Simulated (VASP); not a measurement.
# Ni (Fm-3m) in VASP: further runs

Ni is run at these levels: PBE; tasks: single point.

Everything below comes from runs of VASP 6.6.1. Logs are shortened: lines on timing, memory, paths and dates and some standing lists are left out, and cuts for length are marked.

## 1. The cell of the first run

It takes space group Fm-3m (No. 225, cubic). Conventional cell: a = 3.553 Å, b = 3.553 Å, c = 3.553 Å, α = 90.00°, β = 90.00°, γ = 90.00°. Within 3.3 Å of Ni (site symmetry m-3m) lie 12 Ni at 2.51 Å.

## 2. Single point, PBE, collinear spin, ferromagnetic start (11.22 Å³/atom)

File INCAR:

```
ALGO = Normal ; EDIFF = 1E-6
ENCUT = 520 ; GGA = PE
ISIF = 2 ; ISMEAR = 0
ISPIN = 2 ; LASPH = T
LCHARG = F ; LMAXMIX = 4
LORBIT = 11 ; LREAL = F
LWAVE = F ; MAGMOM = 0.75
NBANDS = 15 ; NELM = 150
PREC = Accurate ; SIGMA = 0.1
```

File KPOINTS:

```
k-points
0
Gamma
  20 20 20
```

File POSCAR:

```
Ni
1.0
    0.0000000000      1.7766572380      1.7766572380
    1.7766572380      0.0000000000      1.7766572380
    1.7766572380      1.7766572380      0.0000000000
Ni
1
Direct
    0.0000000000      0.0000000000      0.0000000000
```

Potentials or basis: VASP PAW PBE potentials, release 64 (Ni).

The run is started by

```sh
$ cat potpaw_PBE.64/Ni/POTCAR > POTCAR
$ mpirun -np 1 vasp_std > vasp.out
```

OUTCAR:

```text
EDIFF = 1E-6
   ENCUT = 520
   GGA = PE
   ISIF = 2
   ISMEAR = 0
   ISPIN = 2
   LASPH = T
   LORBIT = 11
   LREAL = F
   NELM = 150
   PREC = Accurate

 ion  position               nearest neighbor table
   1  0.000  0.000  0.000-

  LATTYP: Found a face centered cubic cell.
 ALAT       =     3.5533144760

  Lattice vectors:

 A1 = (   0.0000000000,   1.7766572380,   1.7766572380)
 A2 = (   1.7766572380,   0.0000000000,   1.7766572380)
 A3 = (   1.7766572380,   1.7766572380,   0.0000000000)

Analysis of symmetry for initial positions (statically):
=====================================================================
 Subroutine PRICEL returns:
 Original cell was already a primitive cell.

 Routine SETGRP: Setting up the symmetry group for a
 face centered cubic supercell.

 Subroutine GETGRP returns: Found 48 space group operations
 (whereof 48 operations were pure point group operations)
 out of a pool of 48 trial point group operations.

The static configuration has the point symmetry O_h .

Analysis of symmetry for dynamics (positions and initial velocities):
=====================================================================
 Subroutine PRICEL returns:
 Original cell was already a primitive cell.

 Routine SETGRP: Setting up the symmetry group for a
 face centered cubic supercell.

 Subroutine GETGRP returns: Found 48 space group operations
 (whereof 48 operations were pure point group operations)
 out of a pool of 48 trial point group operations.

The dynamic configuration has the point symmetry O_h .

Analysis of structural, dynamic, and magnetic symmetry:
=====================================================================
 Subroutine PRICEL returns:
 Original cell was already a primitive cell.

 Routine SETGRP: Setting up the symmetry group for a
 face centered cubic supercell.

 Subroutine GETGRP returns: Found 48 space group operations
 (whereof 48 operations were pure point group operations)
 out of a pool of 48 trial point group operations.

The overall configuration has the point symmetry O_h .

 Subroutine INISYM returns: Found 48 space group operations
 (whereof 48 operations are pure point group operations),
 and found     1 'primitive' translations

----------------------------------------------------------------------------------------

                                     Primitive cell

  volume of cell :      11.2161

  direct lattice vectors                    reciprocal lattice vectors
     0.000000000  1.776657238  1.776657238    -0.281427385  0.281427385  0.281427385
     1.776657238  0.000000000  1.776657238     0.281427385 -0.281427385  0.281427385
     1.776657238  1.776657238  0.000000000     0.281427385  0.281427385 -0.281427385

  length of vectors
     2.512572762  2.512572762  2.512572762     0.487446529  0.487446529  0.487446529

  position of ions in fractional coordinates (direct lattice)
     0.000000000  0.000000000  0.000000000

  ion indices of the primitive-cell ions
   primitive index   ion index
                 1           1

----------------------------------------------------------------------------------------

 KPOINTS: k-points

Automatic generation of k-mesh.
 Grid dimensions read from file:
 generate k-points for:   20   20   20

 Generating k-lattice:

  Cartesian coordinates                     Fractional coordinates (reciprocal lattice)
    -0.014071369  0.014071369  0.014071369     0.050000000  0.000000000  0.000000000
     0.014071369 -0.014071369  0.014071369     0.000000000  0.050000000  0.000000000
     0.014071369  0.014071369 -0.014071369     0.000000000  0.000000000  0.050000000

  Length of vectors
     0.024372326  0.024372326  0.024372326

  Shift w.r.t. Gamma in fractional coordinates (k-lattice)
     0.000000000  0.000000000  0.000000000

 Subroutine IBZKPT returns following result:
 ===========================================

 Found    256 irreducible k-points:

 Following reciprocal coordinates:
            Coordinates               Weight
  0.000000  0.000000  0.000000      1.000000
  0.050000  0.000000  0.000000      8.000000
  0.100000  0.000000  0.000000      8.000000
  0.150000  0.000000  0.000000      8.000000
  0.200000  0.000000  0.000000      8.000000
  0.250000  0.000000  0.000000      8.000000
[... 16 lines left out ...]
 -0.400000  0.050000  0.000000     24.000000
 -0.350000  0.050000  0.000000     24.000000
 [... further k-points ...]
   k-points           NKPTS =    256   k-points in BZ     NKDIM =    256   number of bands    NBANDS=     15
   number of dos      NEDOS =    301   number of ions     NIONS =      1
   total plane-waves  NPLWV =   8000
   dimension x,y,z NGX =    20 NGY =   20 NGZ =   20
   dimension x,y,z NGXF=    40 NGYF=   40 NGZF=   40
   ions per type =               1
   NGX,Y,Z   is equivalent  to a cutoff of  13.23, 13.23, 13.23 a.u.
   NGXF,Y,Z  is equivalent  to a cutoff of  26.47, 26.47, 26.47 a.u.
 SYSTEM =  unknown system
[... 32 lines left out ...]
  Thomas-Fermi vector in A             =   2.676606
   LORBIT       =     11    0 simple, 1 ext, 2 COOP (PROOUT), +10 PAW based schemes
   GGA     = PE    functional components
   LHFCALC =     F    Hartree Fock is set to
   AEXX    =    0.0000 exact exchange contribution
   IVDW    =     0    specifies the selected vdW correction
   LEPSILON=     F    determine dielectric tensor
   LRPA    =     F    only Hartree local field effects (RPA)
 spin polarized calculation
 Gauss-broadening in eV      SIGMA  =   0.10
  energy-cutoff  :      520.00
  volume of cell :       11.22
 maximum number of plane-waves:       318
   NGX =  9   NGY =  9   NGZ =  9

 number of electron      10.0000006 magnetization       0.6325538

 Free energy of the ion-electron system (eV)
  ---------------------------------------------------
  ext. energy  EPLUGINS =         0.00000000
  ---------------------------------------------------
  free energy    TOTEN  =        -5.46937602 eV

  energy without entropy =       -5.46029972  energy(sigma->0) =       -5.46483787

 E-fermi :   8.9552     XC(G=0): -13.0771

 val. band max:        8.9528180771   @ k =   0.5000   0.3000   0.1000
 cond. band min:       8.9566458514   @ k =   0.4000   0.0000   0.0000
 fundamental gap:      0.0038277743
 Fermi energy:         8.9552427829

 spin component 1

 k-point     1 :       0.0000    0.0000    0.0000
  band No.  band energies     occupation
      1       0.1534      1.00000
      2       6.5867      1.00000
      3       6.5867      1.00000
      4       6.5867      1.00000
      5       7.7188      1.00000
      6       7.7188      1.00000
      7      32.4183      0.00000
      8      36.0415      0.00000
      9      36.0415      0.00000
     10      36.0415      0.00000
     11      38.8851      0.00000
     12      38.8851      0.00000
     13      38.8851      0.00000
     14      41.9196      0.00000
     15      47.8792      0.00000
[... 397 lines left out ...]
 k-point    24 :      -0.3500    0.0500    0.0000
  band No.  band energies     occupation
      1       3.9255      1.00000
      2       6.6753      1.00000
      3       6.7279      1.00000
      4       6.8518      1.00000
      5       8.0304      1.00000
      6       8.3671      1.00000
      7      17.8539      0.00000
      8      30.2957      0.00000
      9      32.5898      0.00000
     10      34.3041      0.00000
     11      36.3448      0.00000
     12      38.1443      0.00000
     13      42.2274      0.00000
     14      48.7941      0.00000
     15      50.4301      0.00000

 [... further k-points ...]

 spin component 2

 k-point     1 :       0.0000    0.0000    0.0000
  band No.  band energies     occupation
      1       0.1143      1.00000
      2       7.3511      1.00000
      3       7.3511      1.00000
      4       7.3511      1.00000
      5       8.3075      1.00000
      6       8.3075      1.00000
      7      32.2469      0.00000
      8      36.0231      0.00000
      9      36.0231      0.00000
     10      36.0231      0.00000
     11      38.9818      0.00000
     12      38.9818      0.00000
     13      38.9818      0.00000
     14      41.7918      0.00000
     15      48.0665      0.00000
[... 397 lines left out ...]
 k-point    24 :      -0.3500    0.0500    0.0000
  band No.  band energies     occupation
      1       4.1372      1.00000
      2       7.2221      1.00000
      3       7.3272      1.00000
      4       7.3664      1.00000
      5       8.7666      0.99618
      6       9.0662      0.05831
      7      18.0929      0.00000
      8      30.2674      0.00000
      9      32.5759      0.00000
     10      34.4067      0.00000
     11      36.3684      0.00000
     12      38.1598      0.00000
     13      42.2859      0.00000
     14      48.8612      0.00000
     15      50.5958      0.00000

 [... further k-points ...]

------------------------ aborting loop because EDIFF is reached ----------------------------------------

  FORCE on cell =-STRESS in cart. coord.  units (eV):
  Direction    XX          YY          ZZ          XY          YZ          ZX
  --------------------------------------------------------------------------------------
  -------------------------------------------------------------------------------------
  Total       -0.3835950     -0.3835950     -0.3835950      0.0000000      0.0000000     -0.0000000
  in kB      -54.7952095    -54.7952095    -54.7952095      0.0000000      0.0000000     -0.0000000
  external PRESSURE =     -54.7952095 kB  Pullay stress =       0.0000000 kB

 VOLUME and BASIS-vectors are now :
 -----------------------------------------------------------------------------
  energy-cutoff  :      520.00
  volume of cell :       11.22
      direct lattice vectors                 reciprocal lattice vectors
     0.000000000  1.776657238  1.776657238    -0.281427385  0.281427385  0.281427385
     1.776657238  0.000000000  1.776657238     0.281427385 -0.281427385  0.281427385
     1.776657238  1.776657238  0.000000000     0.281427385  0.281427385 -0.281427385

 POSITION                                       TOTAL-FORCE (eV/Angst)
 -----------------------------------------------------------------------------------
      0.00000      0.00000      0.00000        -0.000000      0.000000      0.000000
 -----------------------------------------------------------------------------------
    total drift:                               -0.000000     -0.000000     -0.000000

  FREE ENERGIE OF THE ION-ELECTRON SYSTEM (eV)
  ---------------------------------------------------
  free  energy   TOTEN  =        -5.4693760192 eV

  energy  without entropy=       -5.4602997242  energy(sigma->0) =       -5.46483787

 total charge

# of ion       s       p       d       tot
------------------------------------------
    1        0.485   0.472   8.301   9.257

 magnetization (x)

# of ion       s       p       d       tot
------------------------------------------
    1       -0.007  -0.025   0.679   0.648
```

Run time: 1.7 min. Hardware: 1 thread of AMD EPYC 7R13 (Zen 3), shared host; peak memory 0.15 GiB.

Results:

```yaml
Free_energy: -5.4694 eV
Pressure: -5.5 GPa
Net_moment: 0.63 μB per cell
Site_moments: Ni +0.65 μB
Valence_electrons_inside_the_program's_atomic_spheres: Ni 9.26
```

Levels at points of the mesh, in eV from the Fermi level:
Spin up:
```tsv
k point	band 2	band 3	band 4	band 5	band 6	band 7	band 8	band 9
(0.00, 0.00, 0.00)	-2.37	-2.37	-2.37	-1.24	-1.24	23.46	27.09	27.09
(0.50, 0.00, 0.00)	-2.34	-2.34	-0.62	-0.62	-0.24	5.44	21.97	24.14
(0.50, 0.50, 0.00)	-4.05	-0.56	-0.50	-0.50	2.43	8.95	14.54	14.54
```
Spin down:
```tsv
k point	band 2	band 3	band 4	band 5	band 6	band 7	band 8	band 9
(0.00, 0.00, 0.00)	-1.60	-1.60	-1.60	-0.65	-0.65	23.29	27.07	27.07
(0.50, 0.00, 0.00)	-1.72	-1.72	-0.30	0.15	0.15	5.87	21.82	24.23
(0.50, 0.50, 0.00)	-3.42	0.05	0.37	0.37	2.38	9.19	14.55	14.55
```

Caveat: the cell stands under tension.

## 3. Single point, PBE, collinear spin, ferromagnetic start (11.54 Å³/atom)

This run uses another cell than the first one, of 11.54 Å³/atom.

File INCAR:

```
PREC     = Accurate       # precision mode
ENCUT    = 520            # plane-wave cutoff, eV
EDIFF    = 1E-6           # SCF threshold, eV
ISMEAR   = 0              # smearing method
SIGMA    = 0.1            # smearing width, eV
LREAL    = False          # projectors in reciprocal space
LASPH    = True           # aspherical terms in the spheres
NELM     = 150            # most SCF steps
ALGO     = Fast           # electronic algorithm
ISIF     = 2              # what is computed and relaxed
LWAVE    = False          # write WAVECAR
LCHARG   = False          # write CHGCAR
ISPIN    = 2              # spin polarisation
MAGMOM   = 0.75           # initial moments
LORBIT   = 11             # projections on sites
LMAXMIX  = 4              # l up to which the mixer works
GGA      = PE             # functional
NBANDS   = 15             # bands
```

File KPOINTS:

```
Automatic mesh
0
Gamma
  20 20 20
```

File POSCAR:

```
Ni
1.0
    0.0000000000      1.7937415287      1.7937415287
    1.7937415287      0.0000000000      1.7937415287
    1.7937415287      1.7937415287      0.0000000000
Ni
1
Direct
    0.0000000000      0.0000000000      0.0000000000
```

Potentials or basis: VASP PAW PBE potentials, release 64 (Ni).

The run is started by

```sh
$ cat potpaw_PBE.64/Ni/POTCAR > POTCAR
$ mpirun -np 1 vasp_std > vasp.out
```

Wall time 85 s (1 thread of AMD EPYC 7R13 (Zen 3), shared host); peak memory 0.15 GiB.

Results (log left out):

| Item | Value |
| --- | --- |
| Free energy | -5.4535 eV |
| Pressure | -10.1 GPa |
| Net moment | 0.64 μB per cell |
| Site moments | Ni +0.66 μB |
| Valence electrons inside the program's atomic spheres | Ni 9.21 |

Levels at points of the mesh, in eV from the Fermi level:
Spin up:
| k point | band 1 | band 2 | band 3 | band 4 | band 5 | band 6 | band 7 | band 8 | band 9 | band 10 |
| --- | --- | --- | --- | --- | --- | --- | --- | --- | --- | --- |
| (0.00, 0.00, 0.00) | -8.61 | -2.30 | -2.30 | -2.30 | -1.21 | -1.21 | 23.22 | 26.62 | 26.62 | 26.62 |
| (0.50, 0.00, 0.00) | -4.53 | -2.28 | -2.28 | -0.63 | -0.63 | -0.18 | 5.25 | 21.74 | 23.65 | 23.65 |
| (0.50, 0.50, 0.00) | -4.31 | -3.91 | -0.57 | -0.52 | -0.52 | 2.42 | 8.70 | 14.28 | 14.28 | 19.00 |
Spin down:
```tsv
k point	band 1	band 2	band 3	band 4	band 5	band 6	band 7	band 8	band 9	band 10
(0.00, 0.00, 0.00)	-8.65	-1.53	-1.53	-1.53	-0.62	-0.62	23.04	26.60	26.60	26.60
(0.50, 0.00, 0.00)	-4.09	-1.65	-1.65	-0.26	0.14	0.14	5.67	21.58	23.74	23.74
(0.50, 0.50, 0.00)	-3.96	-3.28	0.05	0.36	0.36	2.36	8.94	14.28	14.28	19.15
```

Caveat: the cell stands under tension.

## 4. Single point, PBE, collinear spin, ferromagnetic start (11.98 Å³/atom)

This run uses another cell than the first one, of 11.98 Å³/atom.

File INCAR:

```
SYSTEM = Ni
PREC = Accurate ; ENCUT = 520
EDIFF = 1E-7 ; ISMEAR = 0
SIGMA = 0.1 ; LREAL = .FALSE.
LASPH = .TRUE. ; NELM = 150
ALGO = Fast ; ISIF = 2
LWAVE = .FALSE. ; LCHARG = .FALSE.
ISPIN = 2 ; MAGMOM = 0.75
LORBIT = 11 ; LMAXMIX = 4
GGA = PE ; NBANDS = 15
```

File KPOINTS:

```
regular mesh
0
G
  20 20 20
  0 0 0
```

File POSCAR:

```
Ni
1.0
    0.0000000000      1.8160263108      1.8160263108
    1.8160263108      0.0000000000      1.8160263108
    1.8160263108      1.8160263108      0.0000000000
Ni
1
Direct
    0.0000000000      0.0000000000      0.0000000000
```

The run is started by

```sh
$ cat potpaw_PBE.64/Ni/POTCAR > POTCAR
$ mpirun -np 1 vasp_std > vasp.out
```

It took 86 s on 1 thread of AMD EPYC 7R13 (Zen 3), shared host; peak memory 0.15 GiB.

It converged, with:

| Property | Result |
| --- | --- |
| Free energy | -5.4196 eV |
| Pressure | -15.1 GPa |
| Net moment | 0.64 μB per cell |
| Site moments | Ni +0.67 μB |
| Valence electrons inside the program's atomic spheres | Ni 9.15 |

Levels at points of the mesh, in eV from the Fermi level:
Spin up:
| k point | band 2 | band 3 | band 4 | band 5 | band 6 | band 7 | band 8 | band 9 |
| --- | --- | --- | --- | --- | --- | --- | --- | --- |
| (0.00, 0.00, 0.00) | -2.23 | -2.23 | -2.23 | -1.19 | -1.19 | 22.90 | 26.02 | 26.02 |
| (0.50, 0.00, 0.00) | -2.19 | -2.19 | -0.64 | -0.64 | -0.12 | 5.00 | 21.44 | 23.03 |
| (0.50, 0.50, 0.00) | -3.74 | -0.58 | -0.54 | -0.54 | 2.40 | 8.39 | 13.95 | 13.95 |
Spin down:
```
           k point  band 1  band 2  band 3  band 4  band 5  band 6  band 7  band 8  band 9  band 10
(0.00, 0.00, 0.00)   -8.41   -1.45   -1.45   -1.45   -0.59   -0.59   22.71   26.00   26.00    26.00
(0.50, 0.00, 0.00)   -3.91   -1.56   -1.56   -0.19    0.13    0.13    5.42   21.27   23.11    23.11
(0.50, 0.50, 0.00)   -3.76   -3.10    0.04    0.35    0.35    2.34    8.62   13.95   13.95    18.70
```

Caveat: the cell stands under tension.

## 5. Single point, PBE, collinear spin, ferromagnetic start

This run uses another cell than the first one, of 10.89 Å³/atom.

File INCAR:

```
SYSTEM = Ni
PREC = Accurate
ENCUT = 520
EDIFF = 1E-7
ISMEAR = 0
SIGMA = 0.1
LREAL = .False.
LASPH = .True.
NELM = 150
ALGO = Fast
ISIF = 2
LWAVE = .False.
LCHARG = .False.
ISPIN = 2
MAGMOM = 0.75
LORBIT = 11
LMAXMIX = 4
GGA = PE
ISYM = 0
NBANDS = 15
```

File KPOINTS:

```
Automatic mesh
0
Gamma
  14 10 27
  0 0 0
```

File POSCAR:

```
Ni
1.0
    2.4879380992      0.0000000000      0.0000000000
    0.0000000000      3.5184758023      0.0000000000
    1.2439690496      1.7592379011      1.2439690496
Ni
1
Direct
    0.0000000000      0.0000000000      0.0000000000
```

The run is started by

```sh
$ cat potpaw_PBE.64/Ni/POTCAR > POTCAR
$ mpirun -np 1 vasp_std > vasp.out
```

Wall time 6.9 min (1 thread of Intel Xeon 6975P-C (Granite Rapids), shared host); peak memory 0.54 GiB.

It converged, with:

| Item | Value |
| --- | --- |
| Free energy | -5.4742 eV |
| Pressure | -0.3 GPa |
| Net moment | 0.63 μB per cell |
| Site moments | Ni +0.64 μB |
| Valence electrons inside the program's atomic spheres | Ni 9.31 |

Stress tensor (GPa, compression positive):
```
-0.44  0.01  0.04
 0.01 -0.31 -0.01
 0.04 -0.01 -0.24
```

Levels at points of the mesh, in eV from the Fermi level:
Spin up:
| k point | band 1 | band 2 | band 3 | band 4 | band 5 | band 6 | band 7 | band 8 | band 9 | band 10 |
| --- | --- | --- | --- | --- | --- | --- | --- | --- | --- | --- |
| (0.00, 0.00, 0.00) | -9.00 | -2.44 | -2.43 | -2.43 | -1.26 | -1.26 | 23.72 | 27.57 | 27.57 | 27.57 |
| (0.50, 0.00, 0.00) | -4.64 | -4.19 | -0.55 | -0.48 | -0.48 | 2.45 | 9.21 | 14.82 | 14.82 | 19.71 |
| (0.00, 0.50, 0.00) | -4.83 | -2.41 | -2.41 | -0.61 | -0.60 | -0.29 | 5.65 | 22.21 | 24.66 | 24.66 |
| (0.50, 0.50, 0.00) | -4.83 | -2.41 | -2.41 | -0.61 | -0.60 | -0.29 | 5.65 | 22.21 | 24.66 | 24.66 |
Spin down:
```tsv
k point	band 3	band 4	band 5	band 6	band 7	band 8
(0.00, 0.00, 0.00)	-1.68	-1.68	-0.67	-0.67	23.55	27.55
(0.50, 0.00, 0.00)	0.06	0.39	0.39	2.41	9.45	14.82
(0.00, 0.50, 0.00)	-1.80	-0.35	0.15	0.15	6.08	22.06
(0.50, 0.50, 0.00)	-1.80	-0.35	0.15	0.15	6.08	22.06
```

## 6. The runs side by side

| cell | k mesh | gap on the mesh (eV) | pressure (GPa) | moment (μB) |
| --- | --- | --- | --- | --- |
| a = 2.513 Å, angles 60.0°, 1 atom | 20 × 20 × 20 | none | -5.5 | 0.63 |
| a = 2.537 Å, angles 60.0°, 1 atom | 20 × 20 × 20 | none | -10.1 | 0.64 |
| a = 2.568 Å, angles 60.0°, 1 atom | 20 × 20 × 20 | none | -15.1 | 0.64 |
| a = 2.488, b = 3.518 Å, angles 45.0, 60.0, 90.0°, 1 atom | 14 × 10 × 27 | none | -0.3 | 0.63 |

Alike in all rows: task single point; level PBE; potentials or basis VASP PAW PBE potentials, release 64 (Ni); spin collinear, ferromagnetic start; cutoff (eV) 520; smearing gaussian 0.1 eV.

Caveats: the cell stands under tension (at least some runs).

Total energies depend on the potentials used, so only differences within one code and one set of settings carry meaning.
